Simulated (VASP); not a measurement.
The system is TaN.

```
Ta N
1.0
     4.40000    0.00000    0.00000
     0.00000    4.40000    0.00000
     0.00000    0.00000    4.40000
Ta N
3 3
Direct
  0.00000 0.50000 0.50000
  0.50000 0.00000 0.50000
  0.50000 0.50000 0.00000
  0.50000 0.00000 0.00000
  0.00000 0.50000 0.00000
  0.00000 0.00000 0.50000
```

| Quantity | Value |
| --- | --- |
| Program | VASP 6.6.1 |
| Task | relaxation of cell and atoms |
| Functional | PBE |
| Potentials or basis | VASP PAW PBE potentials, release 64 (Ta_pv, N) |
| Cutoff | 600 eV |
| k mesh | 10 × 10 × 10 |
| Occupations | gaussian, width 0.1 eV |
| Spin | no spin polarisation |

At the start: pressure -22.9 GPa; volume 14.20 Å³/atom.

Problem. How do energy, volume and symmetry change on relaxing?

Solution. Over 5 steps the energy falls by 108.6 meV/atom and the volume is 12.80 Å³/atom (-9.8 %); space group Pm-3m (No. 221, to 0.1 Å) before and after.

Step by step:
| step | energy change (eV) | largest force (eV/Å) | pressure (GPa) | volume (Å³) |
| --- | --- | --- | --- | --- |
| 1 | 0.0000 | 0.0000 | -22.88 | 85.18 |
| 2 | 2.6355 | 0.0000 | 88.04 | 62.55 |
| 3 | -0.6483 | 0.0000 | -1.93 | 77.41 |
| 4 | -0.6514 | 0.0000 | -0.45 | 76.99 |
| 5 | -0.6516 | 0.0000 | 0.12 | 76.83 |

Final structure:
```cif
data_structure
_symmetry_space_group_name_H-M 'P 1'
_symmetry_Int_Tables_number 1
_cell_length_a 4.2512
_cell_length_b 4.2512
_cell_length_c 4.2512
_cell_angle_alpha 90.000
_cell_angle_beta 90.000
_cell_angle_gamma 90.000
_cell_volume 76.83
loop_
_atom_site_label
_atom_site_type_symbol
_atom_site_fract_x
_atom_site_fract_y
_atom_site_fract_z
_atom_site_occupancy
Ta1 Ta 0.00000 0.50000 0.50000 1
Ta2 Ta 0.50000 0.00000 0.50000 1
Ta3 Ta 0.50000 0.50000 0.00000 1
N1 N 0.50000 0.00000 0.00000 1
N2 N 0.00000 0.50000 0.00000 1
N3 N 0.00000 0.00000 0.50000 1
```

Cost: the PBE cell relaxation behind this (6 atoms in its input) took 9.7 min (wall time) on one MPI rank of virtual AMD Turin. Launch command: `mpirun -np 1 vasp_std > vasp.out`. The host was shared, so the time is rough.
